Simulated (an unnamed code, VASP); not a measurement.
**One calculation of BAs, two programs**

File INCAR:

```
  PREC = Accurate
  ENCUT = 520
  EDIFF = 1E-7
  ISMEAR = 0
  SIGMA = 0.1
  LREAL = F
  LASPH = T
  NELM = 80
  ALGO = Normal
  ISIF = 2
  LWAVE = F
  LCHARG = F
  GGA = PS
  NBANDS = 11
```

File KPOINTS:

```
regular mesh
0
Gamma
  6 6 6
```

Contents of POSCAR:

```
BAs
1.0
    0.0000000000      2.4096270000      2.4096270000
    2.4096270000      0.0000000000      2.4096270000
    2.4096270000      2.4096270000      0.0000000000
B As
1 1
Direct
    0.2500000000      0.2500000000      0.2500000000
    0.0103750497     -0.0103750497      0.0103750497
```

Input for the unnamed code:

```yaml
crystal:
  lattice:
    - [0.0, 2.409627, 2.409627]
    - [2.409627, 0.0, 2.409627]
    - [2.409627, 2.409627, 0.0]
  atoms:
    - { symbol: B, position: [0.25, 0.25, 0.25] }
    - { symbol: As, position: [0.0103750497, -0.0103750497, 0.0103750497] }
basis:
  ecutwfc: 420
kpoints:
  mp_grid: { grid: [6, 6, 6] }
hamiltonian:
  xc: pbesol
scf:
  occupations: { method: gaussian, width: 0.1 }
output:
  forces: true
  stress: true
  eigenvalues: true
```

Alike in both runs: task single point; functional PBEsol; k mesh 6 × 6 × 6; occupations gaussian, width 0.1 eV; no spin polarisation.

|  | VASP | unnamed code |
| --- | --- | --- |
| version | VASP 6.6.1 | unnamed code |
| potentials or method | VASP PAW PBE potentials, release 64 (B, As), cutoff 520 eV | scalar-relativistic, plane waves, PAW |
| valence electrons in the cell | 8 | 18 |

```csv
,VASP,unnamed code,unnamed code less VASP
gap on the k mesh at the Fermi level (eV),0.84,0.85,+0.009
least direct gap on the mesh (eV),2.59,2.60,+0.005
pressure (GPa),-3.3,-4.1,-0.76
"traceless stress, the component that is largest in VASP (GPa)",1.83,1.72,-0.105
rms of the force components (eV/Å),0.457,0.450,-0.0071
```

VASP's potentials were made for PBE, not for PBEsol. Atom by atom the forces differ by 0.007 eV/Å (rms over components). With one functional, cell and mesh, what is left measures potentials, basis and numerics. VASP's potentials hold 8 valence electrons a cell and the unnamed code's 18, so a difference there can come from the potentials and not from the codes.

Cost of the runs:

- unnamed code: 4.3 s of wall time on 1 thread (processor not recorded), started by `dft run input.yaml --threads 1 --pin off --max-ram 1331MiB --backend cpu --events-out ev --progress --plain --runs-dir out`.

Each time is that of a single run on a host shared with other jobs, which can slow it. A time includes anything else that the run computed. The unnamed code was a development build. These times show the scale of the cost.
